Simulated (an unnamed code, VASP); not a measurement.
One calculation of SrTiO3, two programs

File POSCAR:

```
SrTiO3
1.0
    3.8914158879      0.0000000000      0.0000000000
    0.0000000000      3.8914158879      0.0000000000
    0.0000000000      0.0000000000      3.8914158879
Sr O Ti
1 3 1
Direct
    0.0000000000      0.0000000000      0.0000000000
    0.5000000000      0.5000000000      0.0000000000
    0.0000000000      0.5000000000      0.5000000000
    0.5000000000      0.0000000000      0.5000000000
    0.5000000000      0.5000000000      0.5000000000
```

Contents of INCAR.step1:

```
SYSTEM = SrTiO3
PREC = Accurate ; ENCUT = 520
EDIFF = 1E-5 ; ISMEAR = 0
SIGMA = 0.01 ; LREAL = .False.
LASPH = .True. ; NELM = 120
ALGO = Normal ; ISIF = 2
LWAVE = .True. ; GGA = PE
NBANDS = 28 ; GGA_COMPAT = .False.
```

INCAR.step2

```
SYSTEM = SrTiO3
PREC = Accurate ; ENCUT = 520
EDIFF = 1E-6 ; ISMEAR = 0
SIGMA = 0.01 ; LREAL = .False.
LASPH = .True. ; NELM = 120
ALGO = Normal ; ISIF = 2
LWAVE = .False. ; LCHARG = .True.
GGA = PE ; LHFCALC = .True.
HFSCREEN = 0.2079 ; PRECFOCK = Normal
LELF = .True. ; LVHAR = .True.
ISTART = 1 ; NBANDS = 28
GGA_COMPAT = .False.
```

KPOINTS

```
regular mesh
0
Gamma
  4 4 4
  0 0 0
```

Input for the unnamed code:

```yaml
crystal:
  lattice:
    - [3.8914158879, 0.0, 0.0]
    - [0.0, 3.8914158879, 0.0]
    - [0.0, 0.0, 3.8914158879]
  atoms:
    - { symbol: Sr, position: [0.0, 0.0, 0.0] }
    - { symbol: O, position: [0.5, 0.5, 0.0] }
    - { symbol: Ti, position: [0.5, 0.5, 0.5] }
    - { symbol: O, position: [0.0, 0.5, 0.5] }
    - { symbol: O, position: [0.5, 0.0, 0.5] }
basis:
  ecutwfc: 420
kpoints:
  mp_grid: { grid: [4, 4, 4] }
  band_path:
    path: [[0.0, 0.0, 0.0], [0.0, 0.5, 0.0], [0.5, 0.5, 0.0], [0.5, 0.5, 0.5]]
    npoints: 1
hamiltonian:
  xc: hse06
  pseudopotentials: { kind: paw, paw: { folder: soft_1 } }
scf:
  occupations: { method: fixed }
  n_extra_bands: 5
output:
  forces: true
  stress: true
  eigenvalues: true
```

Alike in both runs: task single point; functional HSE06; k mesh 4 × 4 × 4; no spin polarisation.

|  | VASP | unnamed code |
| --- | --- | --- |
| version | VASP 6.6.1 | unnamed code |
| potentials or method | VASP PAW PBE potentials, release 64 (Sr_sv, O, Ti_sv) | scalar-relativistic, plane waves, PAW |
| plane-wave cutoff (eV) | 520 | 420 |
| occupations | gaussian, width 0.01 eV | fixed |
| valence electrons in the cell | 40 | 40 |

|  | VASP | unnamed code | unnamed code less VASP |
| --- | --- | --- | --- |
| gap on the k mesh at the Fermi level (eV) | 3.31 | 3.36 | +0.041 |
| least direct gap on the mesh (eV) | 3.69 | 3.72 | +0.028 |
| pressure (GPa) | 1.2 | 0.6 | -0.60 |

The unnamed code's warnings: stress exchange threshold loose, stress scf threshold loose.

Cost of the runs:

|  | unnamed code | VASP |
| --- | --- | --- |
| wall time | 18 s | not given |
| run on | 8 threads | 1 core |
| processor | AMD EPYC 7R43 (Zen 3) | Intel Xeon 8259CL |
| launch command | `dft run input.yaml --threads 8 --pin off --max-ram 22528MiB --backend cpu --events-out ev --progress --plain --runs-dir out` | `mpirun -np 1 vasp_std > vasp.out` |

Each time is that of a single run on a shared host, so it is rough. A time includes anything else that the run computed. The unnamed code was a development build. These times show the scale of the cost.
